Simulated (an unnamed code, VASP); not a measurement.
**MoS2: VASP beside the unnamed code**

The input INCAR:

```
SYSTEM = MoS2
PREC     = Accurate       ! precision mode
ENCUT    = 400            ! plane-wave cutoff, eV
EDIFF    = 1E-6           ! SCF threshold, eV
ISMEAR   = 0              ! smearing method
SIGMA    = 0.04           ! smearing width, eV
LREAL    = .FALSE.        ! projectors in reciprocal space
LASPH    = .TRUE.         ! aspherical terms in the spheres
NELM     = 120            ! most SCF steps
ALGO     = Normal         ! electronic algorithm
ISIF     = 2              ! what is computed and relaxed
LWAVE    = .FALSE.        ! write WAVECAR
LCHARG   = .FALSE.        ! write CHGCAR
LDIPOL   = .TRUE.       
IDIPOL   = 3            
DIPOL    = 0.5 0.5 0.647
GGA      = PS             ! functional
IVDW     = 12             ! dispersion correction
NBANDS   = 20             ! bands
GGA_COMPAT= .FALSE.      
NELMDL   = -8
```

Contents of KPOINTS:

```
regular mesh
0
G
  12 12 1
  0 0 0
```

The input POSCAR:

```
MoS2
1.0
    3.1168850776      0.0000000000      0.0000000000
   -1.5584425388      2.6993016579      0.0000000000
    0.0000000000      0.0000000000     25.0498154914
S Mo
2 1
Direct
    0.3333333333      0.6666666667      0.5836421545
    0.3333333333      0.6666666667      0.7097636837
    0.6666666667      0.3333333333      0.6474602130
```

Input for the unnamed code:

```yaml
crystal:
  lattice:
    - [3.1168850776, 0.0, 0.0]
    - [-1.5584425388, 2.6993016579, 0.0]
    - [0.0, 0.0, 25.0498154914]
  atoms:
    - { symbol: S, position: [0.3333333333, 0.6666666667, 0.5836421545] }
    - { symbol: Mo, position: [0.6666666667, 0.3333333333, 0.647460213] }
    - { symbol: S, position: [0.3333333333, 0.6666666667, 0.7097636837] }
basis:
  ecutwfc: 420
kpoints:
  mp_grid: { grid: [12, 12, 1] }
hamiltonian:
  xc: pbesol
  dispersion: d3bj
  pseudopotentials: { kind: paw, paw: { folder: soft_1 } }
scf:
  occupations: { method: gaussian, width: 0.04 }
  n_extra_bands: 7
  max_iter: 160
output:
  forces: true
  eigenvalues: true
efield:
  axis: 3
  dipole_correction: true
```

Alike in both runs: task single point; functional PBEsol; dispersion D3(BJ); k mesh 12 × 12 × 1; occupations gaussian, width 0.04 eV; no spin polarisation.

|  | VASP | unnamed code |
| --- | --- | --- |
| version | VASP 6.6.1 | unnamed code |
| potentials or method | VASP PAW PBE potentials, release 64 (S, Mo_sv), cutoff 400 eV | scalar-relativistic, plane waves, PAW |
| valence electrons in the cell | 26 | 26 |

The unnamed code gave:

- gap on the k mesh at the Fermi level (eV): 1.86
- least direct gap on the mesh (eV): 1.92
- rms of the force components (eV/Å): 0.277

Problem. Which values does VASP return?

Solution. gap on the k mesh at the Fermi level (eV): 1.86; least direct gap on the mesh (eV): 1.93; rms of the force components (eV/Å): 0.276.

VASP's potentials were made for PBE, not for PBEsol, and the unnamed code warns of the same on its side.

Cost of the runs:

|  | VASP | unnamed code |
| --- | --- | --- |
| wall time | not given | 5.8 s |
| run on | 1 core | 2 threads |
| processor | Intel Xeon Platinum 8488C (Sapphire Rapids) | Intel Xeon Platinum 8375C (Ice Lake) |
| launch command | `mpirun -np 1 vasp_std > vasp.out` | `dft run input.yaml --threads 2 --pin off --max-ram 5120MiB --backend cpu --events-out ev --progress --plain --runs-dir out` |

Each run was timed once on a shared host, so it is rough. A run may also have computed things that aren't shown. The unnamed code was a development build.
